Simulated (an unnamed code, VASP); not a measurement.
# Two plane-wave programs on Ag2IBr

POSCAR

```
Ag2IBr
1.0
    4.2827851812      0.0000000000      0.0000000000
    0.0000000000      4.2827851812      0.0000000000
    0.0000000000      0.0000000000      5.9641114622
Br Ag I
1 2 1
Direct
    0.0000000000      0.0000000000      0.0000000000
    0.0000000000      0.0000000000      0.5000000000
    0.5000000000      0.5000000000      0.0000000000
    0.5000000000      0.5000000000      0.5000000000
```

File INCAR.step1:

```
ALGO = Normal ; EDIFF = 1E-4
ENCUT = 520 ; GGA = PE
ISMEAR = 0 ; LASPH = T
LCHARG = F ; LREAL = F
LWAVE = T ; NBANDS = 26
NELM = 100 ; PREC = Accurate
SIGMA = 0.01
```

Contents of INCAR.step2:

```
ALGO = Normal ; EDIFF = 1E-7
ENCUT = 520 ; ISIF = 2
ISMEAR = 0 ; ISTART = 1
LASPH = T ; LCHARG = F
LMIXTAU = T ; LREAL = F
LWAVE = F ; METAGGA = R2SCAN
NBANDS = 26 ; NELM = 100
PREC = Accurate ; SIGMA = 0.01
```

The input KPOINTS:

```
k-points
0
Gamma
  6 6 4
```

Input for the unnamed code:

```yaml
crystal:
  lattice:
    - [4.2827851812, 0.0, 0.0]
    - [0.0, 4.2827851812, 0.0]
    - [0.0, 0.0, 5.9641114622]
  atoms:
    - { symbol: Br, position: [0.0, 0.0, 0.0] }
    - { symbol: Ag, position: [0.0, 0.0, 0.5] }
    - { symbol: I, position: [0.5, 0.5, 0.5] }
    - { symbol: Ag, position: [0.5, 0.5, 0.0] }
kpoints:
  mp_grid: { grid: [6, 6, 4] }
hamiltonian:
  xc: r2scan
scf:
  occupations: { method: fixed }
  n_extra_bands: 5
output:
  forces: true
  stress: true
  eigenvalues: true
```

Alike in both runs: task single point; functional r2SCAN; k mesh 6 × 6 × 4; no spin polarisation.

|  | VASP | unnamed code |
| --- | --- | --- |
| version | VASP 6.6.1 | unnamed code |
| potentials or method | VASP PAW PBE potentials, release 64 (Br, Ag, I) | plane waves, PAW |
| plane-wave cutoff (eV) | 520 | 500 |
| occupations | gaussian, width 0.01 eV | fixed |
| valence electrons in the cell | 36 | 62 |

```tsv
	VASP	unnamed code	unnamed code less VASP
gap on the k mesh at the Fermi level (eV)	1.10	1.14	+0.040
pressure (GPa)	-1.2	-1.2	+0.06
```

VASP's potentials were made for PBE, not for r2SCAN. VASP's potentials hold 36 valence electrons a cell and the unnamed code's 62, so a difference there can come from the potentials and not from the codes.

Spin-orbit coupling is off throughout.

Cost of the runs:

- unnamed code: 9.9 s of wall time on 2 threads of an Arm Neoverse V1, started by `dft run input.yaml --threads 2 --pin off --max-ram 2764MiB --backend cpu --events-out ev --progress --plain --runs-dir out`.

Each time is that of a single run on a shared host, so it is rough. A time includes anything else that the run computed. The unnamed code was a development build.
